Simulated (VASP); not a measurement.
# NaBeH3 (Pm-3m) in VASP: a series of runs

The runs below take NaBeH3 through relaxation of cell and atoms, single point, with LDA.

Everything below comes from runs of VASP 6.6.1. Logs are shortened: lines on timing, memory, paths and dates and some standing lists are left out, and cuts for length are marked.

## 1. The cell of the first run

Symmetry: Pm-3m, No. 221, cubic system. The conventional cell has a = 3.343 Å, b = 3.343 Å, c = 3.343 Å, α = 90.00°, β = 90.00°, γ = 90.00°. Within 3.1 Å of Na (site symmetry m-3m) lie 12 H at 2.36 Å and 8 Be at 2.90 Å. Within 2.2 Å of Be (site symmetry m-3m) lie 6 H at 1.67 Å. H (site symmetry 4/mmm) has 2 Be at 1.67 Å within 2.2 Å.

## 2. Relaxation of cell and atoms, LDA, target pressure 10 GPa, at which the enthalpy is minimised

Input file INCAR:

```
PREC = Accurate
ENCUT = 600
EDIFF = 1E-7
ISMEAR = 0
SIGMA = 0.01
LREAL = F
LASPH = T
NELM = 120
ALGO = Normal
ISIF = 3
LWAVE = F
LCHARG = F
GGA = CA
IBRION = 2
NSW = 50
EDIFFG = -0.01
PSTRESS = 100.0
GGA_COMPAT = F
NELMIN = 4
```

Input file KPOINTS:

```
regular mesh
0
Gamma
  6 6 6
```

Input file POSCAR:

```
NaBeH3
1.0
    3.3428920000      0.0000000000      0.0000000000
    0.0000000000      3.3428920000      0.0000000000
    0.0000000000      0.0000000000      3.3428920000
Na Be H
1 1 3
Direct
    0.5000000000      0.5000000000      0.5000000000
    0.0000000000      0.0000000000      0.0000000000
    0.5000000000      0.0000000000      0.0000000000
    0.0000000000      0.5000000000      0.0000000000
    0.0000000000      0.0000000000      0.5000000000
```

Potentials or basis: VASP PAW LDA potentials, release 64 (Na_pv, Be, H).

Command:

```console
$ cat potpaw_LDA.64/Na_pv/POTCAR potpaw_LDA.64/Be/POTCAR potpaw_LDA.64/H/POTCAR > POTCAR
$ mpirun -np 1 vasp_std > vasp.out
```

OUTCAR:

```text
PREC = Accurate
   ENCUT = 600
   EDIFF = 1E-7
   ISMEAR = 0
   LREAL = F
   LASPH = T
   NELM = 120
   ISIF = 3
   GGA = CA
   IBRION = 2
   NSW = 50
   EDIFFG = -0.01
   PSTRESS = 100.0
   NELMIN = 4

 ion  position               nearest neighbor table
   1  0.500  0.500  0.500-
   2  0.000  0.000  0.000-
   3  0.500  0.000  0.000-
   4  0.000  0.500  0.000-
   5  0.000  0.000  0.500-

  LATTYP: Found a simple cubic cell.
 ALAT       =     3.3428920000

  Lattice vectors:

 A1 = (   3.3428920000,   0.0000000000,   0.0000000000)
 A2 = (   0.0000000000,   3.3428920000,   0.0000000000)
 A3 = (   0.0000000000,   0.0000000000,   3.3428920000)

Analysis of symmetry for initial positions (statically):
=====================================================================
 Subroutine PRICEL returns:
 Original cell was already a primitive cell.

 Routine SETGRP: Setting up the symmetry group for a
 simple cubic supercell.

 Subroutine GETGRP returns: Found 48 space group operations
 (whereof 48 operations were pure point group operations)
 out of a pool of 48 trial point group operations.

The static configuration has the point symmetry O_h .

Analysis of symmetry for dynamics (positions and initial velocities):
=====================================================================
 Subroutine PRICEL returns:
 Original cell was already a primitive cell.

 Routine SETGRP: Setting up the symmetry group for a
 simple cubic supercell.

 Subroutine GETGRP returns: Found 48 space group operations
 (whereof 48 operations were pure point group operations)
 out of a pool of 48 trial point group operations.

The dynamic configuration has the point symmetry O_h .

 Subroutine INISYM returns: Found 48 space group operations
 (whereof 48 operations are pure point group operations),
 and found     1 'primitive' translations

----------------------------------------------------------------------------------------

                                     Primitive cell

  volume of cell :      37.3566

  direct lattice vectors                    reciprocal lattice vectors
     3.342892000  0.000000000  0.000000000     0.299142180  0.000000000  0.000000000
     0.000000000  3.342892000  0.000000000     0.000000000  0.299142180  0.000000000
     0.000000000  0.000000000  3.342892000     0.000000000  0.000000000  0.299142180

  length of vectors
     3.342892000  3.342892000  3.342892000     0.299142180  0.299142180  0.299142180

  position of ions in fractional coordinates (direct lattice)
     0.500000000  0.500000000  0.500000000
     0.000000000  0.000000000  0.000000000
     0.500000000  0.000000000  0.000000000
     0.000000000  0.500000000  0.000000000
     0.000000000  0.000000000  0.500000000

  ion indices of the primitive-cell ions
   primitive index   ion index
                 1           1
                 2           2
                 3           3
                 4           4
                 5           5

----------------------------------------------------------------------------------------

 KPOINTS: regular mesh

Automatic generation of k-mesh.
 Grid dimensions read from file:
 generate k-points for:    6    6    6

 Generating k-lattice:

  Cartesian coordinates                     Fractional coordinates (reciprocal lattice)
     0.049857030  0.000000000  0.000000000     0.166666667  0.000000000  0.000000000
     0.000000000  0.049857030  0.000000000     0.000000000  0.166666667  0.000000000
     0.000000000  0.000000000  0.049857030     0.000000000  0.000000000  0.166666667

  Length of vectors
     0.049857030  0.049857030  0.049857030

  Shift w.r.t. Gamma in fractional coordinates (k-lattice)
     0.000000000  0.000000000  0.000000000

 Subroutine IBZKPT returns following result:
 ===========================================

 Found     20 irreducible k-points:

 Following reciprocal coordinates:
            Coordinates               Weight
  0.000000  0.000000  0.000000      1.000000
  0.166667  0.000000  0.000000      6.000000
  0.333333  0.000000  0.000000      6.000000
  0.500000  0.000000  0.000000      3.000000
  0.166667  0.166667  0.000000     12.000000
  0.333333  0.166667  0.000000     24.000000
[... 12 lines left out ...]
  0.500000  0.500000  0.333333      6.000000
  0.500000  0.500000  0.500000      1.000000
   k-points           NKPTS =     20   k-points in BZ     NKDIM =     20   number of bands    NBANDS=     10
   number of dos      NEDOS =    301   number of ions     NIONS =      5
   total plane-waves  NPLWV =  21952
   dimension x,y,z NGX =    28 NGY =   28 NGZ =   28
   dimension x,y,z NGXF=    56 NGYF=   56 NGZF=   56
   ions per type =               1   1   3
   NGX,Y,Z   is equivalent  to a cutoff of  13.92, 13.92, 13.92 a.u.
   NGXF,Y,Z  is equivalent  to a cutoff of  27.85, 27.85, 27.85 a.u.
 SYSTEM =  unknown system
   PREC   = accura    normal or accurate (medium, high low for compatibility)
   ISTART =      0    job   : 0-new  1-cont  2-samecut
   ICHARG =      2    charge: 1-file 2-atom 10-const
   ISPIN  =      1    spin polarized calculation?
   LNONCOLLINEAR =      F non collinear calculations
   LSORBIT =      F    spin-orbit coupling
   LASPH  =      T    aspherical Exc in radial PAW
   ENCUT  =  600.0 eV  44.10 Ry    6.64 a.u.   6.68  6.68  6.68*2*pi/ulx,y,z
   NELM   =    120;   NELMIN=  4; NELMDL= -5     # of ELM steps
   EDIFF  = 0.1E-06   stopping-criterion for ELM
   LREAL  =      F    real-space projection
   EDIFFG = -.1E-01   stopping-criterion for IOM
   NSW    =     50    number of steps for IOM
   IBRION =      2    ionic relax: 0-MD 1-quasi-New 2-CG
   NFREE  =      1    steps in history (QN), initial steepest desc. (CG)
   ISIF   =      3    stress and relaxation
   ISYM   =      2    0-nonsym 1-usesym 2-fastsym
   POTIM  = 0.5000    time-step for ionic-motion
   TEBEG  =    0.0;   TEEND  =   0.0 temperature during run
   PSTRESS=  100.0 pullay stress
   NELECT =      12.0000    total number of electrons
   NUPDOWN=      -1.0000    fix difference up-down
   EMIN   =  10.00;   EMAX   =-10.00  energy-range for DOS
   EFERMI =   0.00;   METHOD = LEGACY
   ISMEAR =     0;   SIGMA  =   0.01  broadening in eV -4-tet -1-fermi 0-gaus
   EFERMI_NEDOS =   21; number of points for ismear=-14 and -15
   IALGO  =     38    algorithm
   IMIX   =      4    mixing-type and parameters
     AMIX     =   0.40;   BMIX     =  1.00
     AMIX_MAG =   1.60;   BMIX_MAG =  1.00
  volume/ion in A,a.u.               =       7.47        50.42
  Fermi-wavevector in a.u.,A,eV,Ry     =   1.121191  2.118744 17.103463  1.257069
  Thomas-Fermi vector in A             =   2.257843
   LORBIT       =      0    0 simple, 1 ext, 2 COOP (PROOUT), +10 PAW based schemes
   GGA     = CA    functional components
   LHFCALC =     F    Hartree Fock is set to
   AEXX    =    0.0000 exact exchange contribution
   IVDW    =     0    specifies the selected vdW correction
   LEPSILON=     F    determine dielectric tensor
   LRPA    =     F    only Hartree local field effects (RPA)
 conjugate gradient relaxation of ions
 non-spin polarized calculation
 Gauss-broadening in eV      SIGMA  =   0.01
  energy-cutoff  :      600.00
  volume of cell :       37.36
 maximum number of plane-waves:      1262
 NGX is ok and might be reduce to    28

--------------------------------------- Ionic step        1  -------------------------------------------

 number of electron      11.9999999 magnetization

 Free energy of the ion-electron system (eV)
  ---------------------------------------------------
  ext. energy  EPLUGINS =         0.00000000
  ---------------------------------------------------
  free energy    TOTEN  =       -16.67229706 eV

  energy without entropy =      -16.67229706  energy(sigma->0) =      -16.67229706

 E-fermi :   2.6992     XC(G=0):  -9.7168

 val. band max:        2.6566655933   @ k =   0.5000   0.0000   0.0000
 cond. band min:       3.3380222074   @ k =   0.5000   0.5000   0.5000
 fundamental gap:      0.6813566141
 Fermi energy:         2.6992062269

 k-point     1 :       0.0000    0.0000    0.0000
  band No.  band energies     occupation
      1     -21.3576      2.00000
      2     -21.3576      2.00000
      3     -21.3576      2.00000
      4      -7.2010      2.00000
      5       1.9323      2.00000
      6       1.9323      2.00000
      7       5.5248      0.00000
      8       5.5248      0.00000
      9       5.5248      0.00000
     10      11.9912      0.00000

 k-point     2 :       0.1667    0.0000    0.0000
  band No.  band energies     occupation
      1     -21.3780      2.00000
      2     -21.3558      2.00000
      3     -21.3558      2.00000
      4      -6.8837      2.00000
      5       0.2215      2.00000
      6       2.0926      2.00000
      7       5.7248      0.00000
      8       5.7248      0.00000
      9       7.3458      0.00000
     10      12.4240      0.00000
[... 346 lines left out ...]
  FREE ENERGIE OF THE ION-ELECTRON SYSTEM (eV)
  ---------------------------------------------------
  free  energy   TOTEN  =       -16.5986877533 eV

  energy  without entropy=      -16.5986877533  energy(sigma->0) =      -16.59868775

  enthalpy is  TOTEN    =       -14.6198204064 eV   P V=        1.9788673469

--------------------------------------- Ionic step        4  -------------------------------------------

 number of electron      12.0000000 magnetization

 Free energy of the ion-electron system (eV)
  ---------------------------------------------------
  ext. energy  EPLUGINS =         0.00000000
  ---------------------------------------------------
  free energy    TOTEN  =       -16.57487011 eV

  energy without entropy =      -16.57487011  energy(sigma->0) =      -16.57487011

 E-fermi :   4.0676     XC(G=0): -10.4009

 val. band max:        3.9919767310   @ k =   0.5000   0.0000   0.0000
 cond. band min:       5.1128772523   @ k =   0.5000   0.5000   0.5000
 fundamental gap:      1.1209005213
 Fermi energy:         4.0675566617

 k-point     1 :       0.0000    0.0000    0.0000
  band No.  band energies     occupation
      1     -20.2535      2.00000
      2     -20.2535      2.00000
      3     -20.2535      2.00000
      4      -7.1534      2.00000
      5       3.0723      2.00000
      6       3.0723      2.00000
      7       6.9308      0.00000
      8       6.9308      0.00000
      9       6.9308      0.00000
     10      15.0528      0.00000

 k-point     2 :       0.1667    0.0000    0.0000
  band No.  band energies     occupation
      1     -20.2920      2.00000
      2     -20.2501      2.00000
      3     -20.2501      2.00000
      4      -6.7881      2.00000
      5       1.1075      2.00000
      6       3.2721      2.00000
      7       7.1474      0.00000
      8       7.1474      0.00000
      9       9.1314      0.00000
     10      15.3606      0.00000
[... 254 lines left out ...]
 POSITION                                       TOTAL-FORCE (eV/Angst)
 -----------------------------------------------------------------------------------
      1.57578      1.57578      1.57578         0.000000     -0.000000      0.000000
      0.00000      0.00000      0.00000        -0.000000      0.000000      0.000000
      1.57578      0.00000      0.00000        -0.000000      0.000000      0.000000
      0.00000      1.57578     -0.00000        -0.000000      0.000000      0.000000
      0.00000     -0.00000      1.57578        -0.000000      0.000000      0.000000
 -----------------------------------------------------------------------------------
    total drift:                                0.000000      0.000000      0.000000

  FREE ENERGIE OF THE ION-ELECTRON SYSTEM (eV)
  ---------------------------------------------------
  free  energy   TOTEN  =       -16.5748701147 eV

  energy  without entropy=      -16.5748701147  energy(sigma->0) =      -16.57487011

  enthalpy is  TOTEN    =       -14.6211499489 eV   P V=        1.9537201658

 reached required accuracy - stopping structural energy minimisation
```

Wall time 14 s (1 thread of Intel Xeon 8481C, shared host); peak memory 0.14 GiB.

What came out:

- Free energy: -16.5749 eV
- Relaxed volume: 6.26 Å³/atom
- Relaxed cell: a = 3.152 Å, b = 3.152 Å, c = 3.152 Å, α = 90.00°, β = 90.00°, γ = 90.00°
- Space group after relaxing (to 0.1 Å): Pm-3m (No. 221)
- Energy change on relaxing (the run minimises the enthalpy): +19.5 meV/atom
- Ionic steps: 4
- Pressure after relaxing: 10.1 GPa
- Band gap on the k mesh: 1.12 eV (least direct gap 3.86 eV)

The path:
```tsv
step	energy change (eV)	largest force (eV/Å)	pressure (GPa)	volume (Å³)
1	0.0000	0.0000	-3.23	37.36
2	-0.0103	0.0000	2.59	34.12
3	0.0736	0.0000	8.83	31.70
4	0.0974	0.0000	10.10	31.30
```

Final structure:
```yaml
crystal:
  lattice:
    - [3.15155, 0.00000, 0.00000]
    - [0.00000, 3.15155, 0.00000]
    - [0.00000, 0.00000, 3.15155]
  atoms:
    - { symbol: Na, position: [0.50000, 0.50000, 0.50000] }
    - { symbol: Be, position: [0.00000, 0.00000, 0.00000] }
    - { symbol: H, position: [0.50000, 0.00000, 0.00000] }
    - { symbol: H, position: [0.00000, 0.50000, 0.00000] }
    - { symbol: H, position: [0.00000, 0.00000, 0.50000] }
```

Caveat: the cell is relaxed towards a set pressure, so the run minimises the enthalpy, not the energy; the volume moved by over 15 % at a fixed basis, so the end points are rough. A k mesh can miss the band edges.

## 3. Single point, LDA

This run uses another cell than the first one, of 5.73 Å³/atom.

Input file INCAR:

```
SYSTEM = NaBeH3
ALGO = Normal ; EDIFF = 1E-6
ENCUT = 600 ; GGA = CA
GGA_COMPAT = .FALSE. ; ISIF = 2
ISMEAR = 0 ; LASPH = .TRUE.
LCHARG = .FALSE. ; LREAL = .FALSE.
LWAVE = .FALSE. ; NBANDS = 14
NELM = 120 ; PREC = Accurate
SIGMA = 0.01
```

Input file KPOINTS:

```
k-points
0
G
  6 6 6
  0 0 0
```

POSCAR: that of step 2 with these lines changed.

```diff
@@ -2,5 +2,5 @@
 1.0
-    3.3428920000      0.0000000000      0.0000000000
-    0.0000000000      3.3428920000      0.0000000000
-    0.0000000000      0.0000000000      3.3428920000
+    3.0596499007      0.0000000000      0.0000000000
+    0.0000000000      3.0596499007      0.0000000000
+    0.0000000000      0.0000000000      3.0596499007
 Na Be H
```

Potentials or basis: VASP PAW LDA potentials, release 64 (Na_pv, Be, H).

Command:

```console
$ cat potpaw_LDA.64/Na_pv/POTCAR potpaw_LDA.64/Be/POTCAR potpaw_LDA.64/H/POTCAR > POTCAR
$ mpirun -np 1 vasp_std > vasp.out
```

Wall time 3.2 s (1 thread of Intel Xeon 8481C, shared host); peak memory 0.13 GiB.

The run converged. Its results:

```yaml
Free_energy: -16.3256 eV
Pressure: 20.3 GPa
Band_gap_on_the_k_mesh: 1.38 eV (least direct gap 4.01 eV)
```

Levels at points of the mesh, in eV from the valence-band top:
```csv
k point,band 4,band 5,band 6,band 7,band 8,band 9
"(0.00, 0.00, 0.00)",-11.83,-1.03,-1.03,2.98,2.98,2.98
"(0.50, 0.00, 0.00)",-8.96,-7.89,0.00,4.07,4.07,9.71
"(0.50, 0.50, 0.00)",-6.46,-6.46,-6.28,2.20,5.72,9.44
"(0.50, 0.50, 0.50)",-5.81,-5.81,-5.81,1.38,4.09,4.09
```

Caveat: the cell stands under pressure.

[end of part 1 of 2]
